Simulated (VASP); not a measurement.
SiC:

```
CELL_PARAMETERS angstrom
0.00000 6.53099 6.53099
6.53099 0.00000 6.53099
6.53099 6.53099 0.00000
ATOMIC_POSITIONS crystal
Si 0.08374 0.08875 0.07930
Si 0.09156 0.08402 0.41648
Si 0.08588 0.07912 0.74841
Si 0.07629 0.41563 0.08259
Si 0.08299 0.41770 0.41992
Si 0.08115 0.40715 0.74385
Si 0.08475 0.74865 0.08532
Si 0.08077 0.74738 0.41240
Si 0.07524 0.74526 0.74587
Si 0.41544 0.08106 0.09051
Si 0.41599 0.08043 0.41944
Si 0.42464 0.07292 0.75660
Si 0.41465 0.42380 0.08424
Si 0.41590 0.41286 0.42558
Si 0.41603 0.41828 0.74911
Si 0.41473 0.74838 0.09174
Si 0.42003 0.74745 0.41158
Si 0.41105 0.74781 0.75480
Si 0.75028 0.08699 0.08854
Si 0.74509 0.08623 0.42261
Si 0.74662 0.07985 0.74826
Si 0.75152 0.41688 0.07834
Si 0.74682 0.41458 0.41420
Si 0.74869 0.42067 0.75014
Si 0.74887 0.75286 0.08439
Si 0.74936 0.74810 0.41496
Si 0.75162 0.74792 0.74675
C 0.00430 0.99888 0.99887
C 0.00316 0.00488 0.33320
C 0.99810 0.99423 0.66013
C 0.99861 0.33363 0.99422
C 0.99634 0.33160 0.32461
C 0.00477 0.32380 0.67012
C 0.00228 0.67119 0.99900
C 0.99981 0.66326 0.33796
C 0.99094 0.67490 0.65624
C 0.32473 0.00464 0.99683
C 0.32841 0.99966 0.33486
C 0.33744 0.99791 0.66799
C 0.33240 0.33235 0.99913
C 0.32506 0.31772 0.33280
C 0.33269 0.33477 0.67086
C 0.33563 0.66240 0.01006
C 0.33463 0.66306 0.32875
C 0.33146 0.66039 0.66956
C 0.66594 0.99937 0.99980
C 0.66742 0.99897 0.33221
C 0.66302 0.99811 0.65984
C 0.65671 0.33330 0.00478
C 0.66950 0.32937 0.33760
C 0.66566 0.32693 0.66369
C 0.66365 0.66844 0.00428
C 0.67018 0.66900 0.32931
C 0.67204 0.67022 0.66353
```

Base run:

- Program: VASP 6.6.1
- Functional: PBE
- Potentials or basis: VASP PAW PBE potentials, release 64 (Si, C)
- Cutoff: 600 eV
- k mesh: 3 × 3 × 3
- Occupations: gaussian, width 0.01 eV
- Spin: no spin polarisation

Its results: band gap on the k mesh 1.28 eV; pressure 5.0 GPa; largest force 3.655 eV/Å.

Question: The run is repeated on the same cell with these changes: functional from PBE to r2SCAN; cutoff from 600 eV to 660 eV. What comes out?

Answer: Band gap on the k mesh 1.64 eV; pressure 1.3 GPa; largest force 3.798 eV/Å.

Caveats: the cell stands under pressure (at least some runs); forces of over 1 eV/Å act on the atoms, so gaps and moduli don't describe the material at rest (at least some runs); the PAW data sets were made with another functional, which shifts forces and pressure a little (at least some runs).

A k mesh can miss the band edges.

Wall time of the runs with 54 atoms in the input: PBE single point, 22 min on 4 MPI ranks of Intel Xeon Platinum 8275CL (Skylake/Cascade Lake); r2SCAN single point, 61 min on 4 MPI ranks of Intel Xeon Platinum 8259CL (Skylake/Cascade Lake). Launch command: `mpirun -np 4 vasp_std > vasp.out`. This isn't a like-for-like benchmark. The hosts were shared with other jobs.
